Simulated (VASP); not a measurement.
# Nb in VASP: relaxation of the atoms with PBE

Aim: the relaxation of the atoms of Nb with PBE.

Program: VASP 6.6.1. These are calculated values, not measurements. Logs are shortened: lines on timing, memory, paths and dates and some standing lists are left out, and cuts for length are marked.

### Step 1. The cell of the first run

The cell holds a slab with vacuum, 14 atoms: a = 4.680 Å, b = 4.680 Å, c = 28.418 Å, α = 90.00°, β = 90.00°, γ = 60.00°.

### Step 2. Relaxation of the atoms, PBE

File INCAR:

```
SYSTEM = Nb
PREC = Accurate
ENCUT = 520
EDIFF = 1E-6
ISMEAR = 1
SIGMA = 0.1
LREAL = .FALSE.
LASPH = .TRUE.
NELM = 60
ALGO = Normal
ISIF = 2
LWAVE = .FALSE.
LCHARG = .FALSE.
LDIPOL = .TRUE.
IDIPOL = 3
DIPOL = 0.5 0.5 0.500
GGA = PE
IBRION = 2
NSW = 60
EDIFFG = -0.01
KPAR = 8
```

File KPOINTS:

```
Automatic mesh
0
G
  8 8 1
  0 0 0
```

File POSCAR:

```
Nb
1.0
    4.6797119450      0.0000000000      0.0000000000
    2.3398559720      4.0527494270      0.0000000000
    0.0000000000      0.0000000000     28.4181486080
Nb
14
Direct
    0.6666666667      0.6666666667      0.2815102458
    0.0000000000      0.0000000000      0.3151240541
    0.3333333333      0.3333333333      0.3487378625
    0.6666666667      0.6666666667      0.3823516708
    0.0000000000      0.0000000000      0.4159654792
    0.3333333333      0.3333333333      0.4495792875
    0.6666666667      0.6666666667      0.4831930958
    0.0000000000      0.0000000000      0.5168069042
    0.3333333333      0.3333333333      0.5504207125
    0.6666666667      0.6666666667      0.5840345208
    0.0000000000      0.0000000000      0.6176483292
    0.3333333333      0.3333333333      0.6512621375
    0.6666666667      0.6666666667      0.6848759459
    0.0000000000      0.0000000000      0.7184897542
```

Potentials or basis: VASP PAW PBE potentials, release 64 (Nb_sv).

On the command line:

```console
$ cat potpaw_PBE.64/Nb_sv/POTCAR > POTCAR
$ mpirun -np 8 vasp_std > vasp.out
```

OUTCAR:

```text
SYSTEM = Nb
   PREC = Accurate
   ENCUT = 520
   EDIFF = 1E-6
   ISMEAR = 1
   LREAL = .FALSE.
   LASPH = .TRUE.
   NELM = 60
   ISIF = 2
   GGA = PE
   IBRION = 2
   NSW = 60
   EDIFFG = -0.01

 ion  position               nearest neighbor table
   1  0.667  0.667  0.282-   2 2.87   4 2.87   2 2.87   2 2.87
   2  0.000  0.000  0.315-   1 2.87   1 2.87   1 2.87   3 2.87   3 2.87   3 2.87   5 2.87
   3  0.333  0.333  0.349-   6 2.87   4 2.87   4 2.87   4 2.87   2 2.87   2 2.87   2 2.87
   4  0.667  0.667  0.382-   1 2.87   7 2.87   3 2.87   3 2.87   3 2.87   5 2.87   5 2.87   5 2.87

   5  0.000  0.000  0.416-   6 2.87   8 2.87   6 2.87   6 2.87   4 2.87   4 2.87   4 2.87   2 2.87
[... 11 lines left out ...]
  11  0.000  0.000  0.618-  12 2.87   8 2.87  14 2.87  12 2.87  12 2.87  10 2.87  10 2.87  10 2.87

  12  0.333  0.333  0.651-  11 2.87   9 2.87  11 2.87  11 2.87  13 2.87  13 2.87  13 2.87
  13  0.667  0.667  0.685-  14 2.87  14 2.87  14 2.87  12 2.87  12 2.87  12 2.87  10 2.87
  14  0.000  0.000  0.718-  13 2.87  11 2.87  13 2.87  13 2.87

  LATTYP: Found a hexagonal cell.
 ALAT       =     4.6797119450
 C/A-ratio  =     6.0726277477

  Lattice vectors:

 A1 = (  -2.3398559720,  -4.0527494270,   0.0000000000)
 A2 = (   4.6797119450,   0.0000000000,   0.0000000000)
 A3 = (   0.0000000000,   0.0000000000,  28.4181486080)

Analysis of symmetry for initial positions (statically):
=====================================================================
 Subroutine PRICEL returns:
 Original cell was already a primitive cell.

 Routine SETGRP: Setting up the symmetry group for a
 hexagonal supercell.

 Subroutine GETGRP returns: Found 12 space group operations
 (whereof  6 operations were pure point group operations)
 out of a pool of 24 trial point group operations.

The static configuration has the point symmetry C_3v.
 The point group associated with its full space group is D_3d.

Analysis of symmetry for dynamics (positions and initial velocities):
=====================================================================
 Subroutine PRICEL returns:
 Original cell was already a primitive cell.

 Routine SETGRP: Setting up the symmetry group for a
 hexagonal supercell.

 Subroutine GETGRP returns: Found 12 space group operations
 (whereof  6 operations were pure point group operations)
 out of a pool of 24 trial point group operations.

The dynamic configuration has the point symmetry C_3v.
 The point group associated with its full space group is D_3d.

 Subroutine INISYM returns: Found 12 space group operations
 (whereof  6 operations are pure point group operations),
 and found     1 'primitive' translations

----------------------------------------------------------------------------------------

                                     Primitive cell

  volume of cell :     538.9701

  direct lattice vectors                    reciprocal lattice vectors
     4.679711945  0.000000000  0.000000000     0.213688366 -0.123373036  0.000000000
     2.339855972  4.052749427  0.000000000     0.000000000  0.246746072  0.000000000
     0.000000000  0.000000000 28.418148608     0.000000000  0.000000000  0.035188781

  length of vectors
     4.679711945  4.679711945 28.418148608     0.246746072  0.246746072  0.035188781

  position of ions in fractional coordinates (direct lattice)
     0.666666667  0.666666667  0.281510246
     0.000000000  0.000000000  0.315124054
     0.333333333  0.333333333  0.348737863
     0.666666667  0.666666667  0.382351671
     0.000000000  0.000000000  0.415965479
     0.333333333  0.333333333  0.449579288
     0.666666667  0.666666667  0.483193096
     0.000000000  0.000000000  0.516806904
     0.333333333  0.333333333  0.550420712
     0.666666667  0.666666667  0.584034521
     0.000000000  0.000000000  0.617648329
     0.333333333  0.333333333  0.651262137
     0.666666667  0.666666667  0.684875946
     0.000000000  0.000000000  0.718489754

  ion indices of the primitive-cell ions
   primitive index   ion index
                 1           1
                 2           2
                 3           3
                 4           4
                 5           5
                 6           6
                 7           7
                 8           8
                 9           9
                10          10
                11          11
                12          12
                13          13
                14          14

----------------------------------------------------------------------------------------

 KPOINTS: Automatic mesh

Automatic generation of k-mesh.
 Grid dimensions read from file:
 generate k-points for:    8    8    1

 Generating k-lattice:

  Cartesian coordinates                     Fractional coordinates (reciprocal lattice)
     0.026711046 -0.015421629  0.000000000     0.125000000  0.000000000  0.000000000
     0.000000000  0.030843259  0.000000000     0.000000000  0.125000000  0.000000000
     0.000000000  0.000000000  0.035188781     0.000000000  0.000000000  1.000000000

  Length of vectors
     0.030843259  0.030843259  0.035188781

  Shift w.r.t. Gamma in fractional coordinates (k-lattice)
     0.000000000  0.000000000  0.000000000

 Subroutine IBZKPT returns following result:
 ===========================================

 Found     10 irreducible k-points:

 Following reciprocal coordinates:
            Coordinates               Weight
  0.000000  0.000000  0.000000      1.000000
  0.125000  0.000000  0.000000      6.000000
  0.250000  0.000000  0.000000      6.000000
  0.375000  0.000000  0.000000      6.000000
  0.500000  0.000000  0.000000      3.000000
  0.250000  0.125000  0.000000      6.000000
  0.375000  0.125000  0.000000     12.000000
  0.500000  0.125000  0.000000     12.000000
  0.500000  0.250000  0.000000      6.000000
 -0.375000  0.250000  0.000000      6.000000
   k-points           NKPTS =     10   k-points in BZ     NKDIM =     10   number of bands    NBANDS=    109
   number of dos      NEDOS =    301   number of ions     NIONS =     14
   total plane-waves  NPLWV = 279936
   dimension x,y,z NGX =    36 NGY =   36 NGZ =  216
   dimension x,y,z NGXF=    72 NGYF=   72 NGZF=  432
   ions per type =              14
   NGX,Y,Z   is equivalent  to a cutoff of  12.79, 12.79, 12.64 a.u.
   NGXF,Y,Z  is equivalent  to a cutoff of  25.58, 25.58, 25.27 a.u.
 SYSTEM =  Nb
   PREC   = accura    normal or accurate (medium, high low for compatibility)
   ISTART =      0    job   : 0-new  1-cont  2-samecut
   ICHARG =      2    charge: 1-file 2-atom 10-const
   ISPIN  =      1    spin polarized calculation?
   LNONCOLLINEAR =      F non collinear calculations
   LSORBIT =      F    spin-orbit coupling
   LASPH  =      T    aspherical Exc in radial PAW
   ENCUT  =  520.0 eV  38.22 Ry    6.18 a.u.   8.70  8.70 52.84*2*pi/ulx,y,z
   NELM   =     60;   NELMIN=  2; NELMDL= -5     # of ELM steps
   EDIFF  = 0.1E-05   stopping-criterion for ELM
   LREAL  =      F    real-space projection
   EDIFFG = -.1E-01   stopping-criterion for IOM
   NSW    =     60    number of steps for IOM
   IBRION =      2    ionic relax: 0-MD 1-quasi-New 2-CG
   NFREE  =      1    steps in history (QN), initial steepest desc. (CG)
   ISIF   =      2    stress and relaxation
   ISYM   =      2    0-nonsym 1-usesym 2-fastsym
   POTIM  = 0.5000    time-step for ionic-motion
   TEBEG  =    0.0;   TEEND  =   0.0 temperature during run
   PSTRESS=    0.0 pullay stress
   NELECT =     182.0000    total number of electrons
   NUPDOWN=      -1.0000    fix difference up-down
   EMIN   =  10.00;   EMAX   =-10.00  energy-range for DOS
   EFERMI =   0.00;   METHOD = LEGACY
   ISMEAR =     1;   SIGMA  =   0.10  broadening in eV -4-tet -1-fermi 0-gaus
   EFERMI_NEDOS =   21; number of points for ismear=-14 and -15
   IALGO  =     38    algorithm
   IMIX   =      4    mixing-type and parameters
     AMIX     =   0.40;   BMIX     =  1.00
     AMIX_MAG =   1.60;   BMIX_MAG =  1.00
  volume/ion in A,a.u.               =      38.50       259.80
  Fermi-wavevector in a.u.,A,eV,Ry     =   1.140015  2.154315 17.682584  1.299633
  Thomas-Fermi vector in A             =   2.276717
   LORBIT       =      0    0 simple, 1 ext, 2 COOP (PROOUT), +10 PAW based schemes
   GGA     = PE    functional components
   LHFCALC =     F    Hartree Fock is set to
   AEXX    =    0.0000 exact exchange contribution
   IVDW    =     0    specifies the selected vdW correction
   LEPSILON=     F    determine dielectric tensor
   LRPA    =     F    only Hartree local field effects (RPA)
 conjugate gradient relaxation of ions
 non-spin polarized calculation
 Methfessel and Paxton  Order N= 1 SIGMA  =   0.10
  energy-cutoff  :      520.00
  volume of cell :      538.97
 maximum number of plane-waves:     14547
   NGX = 17   NGY = 17   NGZ =105

--------------------------------------- Ionic step        1  -------------------------------------------

 number of electron     182.0000002 magnetization

 Free energy of the ion-electron system (eV)
  ---------------------------------------------------
  ext. energy  EPLUGINS =         0.00000000
  ---------------------------------------------------
  free energy    TOTEN  =      -136.66587066 eV

  energy without entropy =     -136.65655084  energy(sigma->0) =     -136.66276405

------------------------ aborting loop because EDIFF is reached ----------------------------------------

  FORCE on cell =-STRESS in cart. coord.  units (eV):
  Direction    XX          YY          ZZ          XY          YZ          ZX
  --------------------------------------------------------------------------------------
  -------------------------------------------------------------------------------------
  Total       -9.9420467     -9.9420467     -8.7518587      0.0000000     -0.0000000     -0.0000000
  in kB      -29.5543715    -29.5543715    -26.0163416      0.0000000     -0.0000000     -0.0000000
  external PRESSURE =     -28.3750282 kB  Pullay stress =       0.0000000 kB
[... 125 lines left out ...]
  FREE ENERGIE OF THE ION-ELECTRON SYSTEM (eV)
  ---------------------------------------------------
  free  energy   TOTEN  =      -137.3032065359 eV

  energy  without entropy=     -137.2975423932  energy(sigma->0) =     -137.30131849

[... ionic steps 4 to 17 ...]

--------------------------------------- Ionic step       18  -------------------------------------------

 number of electron     182.0000002 magnetization

------------------------ aborting loop because EDIFF is reached ----------------------------------------
[... 43 lines left out ...]
--------------------------------------- Ionic step       19  -------------------------------------------

 number of electron     182.0000002 magnetization

 dipolmoment           0.000000      0.000000     -0.000000 electrons x Angstroem

------------------------ aborting loop because EDIFF is reached ----------------------------------------

  FORCE on cell =-STRESS in cart. coord.  units (eV):
  Direction    XX          YY          ZZ          XY          YZ          ZX
  --------------------------------------------------------------------------------------
  -------------------------------------------------------------------------------------
  Total       -1.2278975     -1.2278975     -0.2244738      0.0000000      0.0000000     -0.0000000
  in kB       -3.6501276     -3.6501276     -0.6672854      0.0000000      0.0000000     -0.0000000
  external PRESSURE =      -2.6558469 kB  Pullay stress =       0.0000000 kB
[... 35 lines left out ...]
--------------------------------------- Ionic step       20  -------------------------------------------

 number of electron     182.0000002 magnetization

 dipolmoment           0.000000      0.000000      0.000000 electrons x Angstroem

 Free energy of the ion-electron system (eV)
  ---------------------------------------------------
  ext. energy  EPLUGINS =         0.00000000
  ---------------------------------------------------
  free energy    TOTEN  =      -137.42709563 eV

  energy without entropy =     -137.42276703  energy(sigma->0) =     -137.42565276

 E-fermi :   3.3147     XC(G=0):  -6.5669

 val. band max:        3.3101479868   @ k =   0.2500   0.1250   0.0000
 cond. band min:       3.3237320342   @ k =   0.5000   0.0000   0.0000
 fundamental gap:      0.0135840474
 Fermi energy:         3.3147077818

 k-point     1 :       0.0000    0.0000    0.0000
  band No.  band energies     occupation
      1     -51.2594      2.00000
      2     -51.2589      2.00000
      3     -51.1034      2.00000
      4     -51.1018      2.00000
      5     -51.0065      2.00000
      6     -50.8957      2.00000
[... 1049 lines left out ...]
    102       4.9210     -0.00000
    103       5.0454     -0.00000
 [bands above 103 left out]

------------------------ aborting loop because EDIFF is reached ----------------------------------------

 vacuum level on the upper side and lower side of the slab       (xc-potential included)        -0.011        -0.011

  FORCE on cell =-STRESS in cart. coord.  units (eV):
  Direction    XX          YY          ZZ          XY          YZ          ZX
  --------------------------------------------------------------------------------------
  -------------------------------------------------------------------------------------
  Total       -1.2304710     -1.2304710     -0.2457196      0.0000000      0.0000000     -0.0000000
  in kB       -3.6577778     -3.6577778     -0.7304421      0.0000000      0.0000000     -0.0000000
  external PRESSURE =      -2.6819992 kB  Pullay stress =       0.0000000 kB
[... 29 lines left out ...]
  FREE ENERGIE OF THE ION-ELECTRON SYSTEM (eV)
  ---------------------------------------------------
  free  energy   TOTEN  =      -137.4270956253 eV

  energy  without entropy=     -137.4227670259  energy(sigma->0) =     -137.42565276

 reached required accuracy - stopping structural energy minimisation

 vacuum level on the upper side and lower side of the slab         7.103         7.103
```

Run time: 90 min. Hardware: 8 MPI ranks of Intel Xeon Platinum 8259CL at 2.50GHz (Skylake/Cascade Lake), shared host; peak memory 0.92 GiB.

Results:

```yaml
Free_energy: -137.4271 eV
Energy_gained_by_relaxing: 54.4 meV/atom
Ionic_steps: 20
Largest_force_after_relaxing: 0.008 eV/Å
Band_gap_on_the_k_mesh: zero (bands 91 and 92 overlap by 0.17 eV)
```

Forces in eV/Å, atoms in the order of the input:
```
Nb   0.000  0.000 -0.008
Nb   0.000  0.000  0.006
Nb   0.000  0.000  0.003
Nb   0.000  0.000  0.007
Nb   0.000  0.000  0.007
Nb   0.000  0.000 -0.001
Nb   0.000  0.000  0.004
Nb   0.000  0.000 -0.004
Nb   0.000  0.000  0.001
Nb   0.000  0.000 -0.007
Nb   0.000  0.000 -0.007
Nb   0.000  0.000 -0.003
Nb   0.000  0.000 -0.006
Nb   0.000  0.000  0.008
```

Step by step:
```
step  energy change (eV)  largest force (eV/Å)  pressure (GPa)
   1              0.0000                1.7747           -2.84
   2             -0.4234                1.2038           -2.42
   3             -0.6373                0.4914           -1.65
   4             -0.6916                0.3002           -1.48
   5             -0.7069                0.1928           -1.30
   6             -0.7211                0.1254           -1.25
   7             -0.7309                0.2481           -1.16
   8             -0.7414                0.1659           -1.03
   9             -0.7449                0.1784           -0.90
  10             -0.7519                0.0956           -0.75
  11             -0.7569                0.1428           -0.48
  12             -0.7602                0.0520           -0.38
  13             -0.7603                0.0451           -0.39
  14             -0.7608                0.0399           -0.37
  15             -0.7608                0.0427           -0.37
  16             -0.7611                0.0169           -0.31
  17             -0.7611                0.0167           -0.31
  18             -0.7611                0.0214           -0.30
  19             -0.7612                0.0104           -0.27
  20             -0.7612                0.0081           -0.27
```

Final structure:
```
Nb
1.0
     4.67971    0.00000    0.00000
     2.33986    4.05275    0.00000
     0.00000    0.00000   28.41815
Nb
14
Direct
  0.66667 0.66667 0.29408
  0.00000 0.00000 0.31870
  0.33333 0.33333 0.34723
  0.66667 0.66667 0.38459
  0.00000 0.00000 0.41555
  0.33333 0.33333 0.44989
  0.66667 0.66667 0.48476
  0.00000 0.00000 0.51524
  0.33333 0.33333 0.55011
  0.66667 0.66667 0.58445
  0.00000 0.00000 0.61541
  0.33333 0.33333 0.65277
  0.66667 0.66667 0.68130
  0.00000 0.00000 0.70592
```

Levels at points of the mesh, in eV from the Fermi level:
```csv
k point,band 88,band 89,band 90,band 91,band 92,band 93,band 94,band 95
"(0.00, 0.00, 0.00)",-0.68,-0.64,-0.23,-0.23,-0.16,-0.11,0.10,0.10
"(0.50, 0.00, 0.00)",-0.70,-0.58,-0.52,-0.35,0.01,0.25,0.45,0.55
```
